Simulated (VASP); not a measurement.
Runs of VASP 6.6.1 on Ba. The structure is that of space group P4/mmm (No. 123), or close to it. The cells are those of the table. 

```tsv
cell	gap on the mesh (eV)	pressure (GPa)
a = 4.129, b = 4.129, c = 3.722 Å, 1 atom	none	(a)
a = 4.097, b = 4.097, c = 3.693 Å, 1 atom	none	-1.2
a = 3.897, b = 3.897, c = 3.513 Å, 1 atom	none	-0.3
a = 4.000, b = 4.000, c = 3.606 Å, 1 atom	none	(b)
a = 3.932, b = 3.932, c = 3.544 Å, 1 atom	none	-0.5
a = 3.862, b = 3.862, c = 3.481 Å, 1 atom	none	0.0
a = 3.966, b = 3.966, c = 3.575 Å, 1 atom	none	-0.7
```

Alike in all rows: task single point; level PBEsol+D3(BJ); potentials or basis VASP PAW PBE potentials, release 64 (Ba_sv); no spin polarisation; k mesh 6 × 6 × 7; cutoff (eV) 500; smearing gaussian 0.1 eV.

Question: Estimate the missing entries.

Answer: (a) -1.3; (b) -0.9.

Caveats: the PAW data sets were made with another functional, which shifts forces and pressure a little; spin-orbit coupling is left out, which moves the levels of the heavy elements.

A k mesh can miss the band edges, and the runs leave out spin-orbit coupling on Ba.

A gap of «none» marks levels without a gap at the run's occupations.

Timing: 6 timed runs behind this (PBEsol+D3(BJ) single point) needed 9.7 to 20 s of wall time each (median 13 s), on one MPI rank of Intel Xeon (Emerald Rapids) or Intel Xeon 8481C. Launch command: `mpirun -np 1 vasp_std > vasp.out`. The hosts were shared with other jobs.
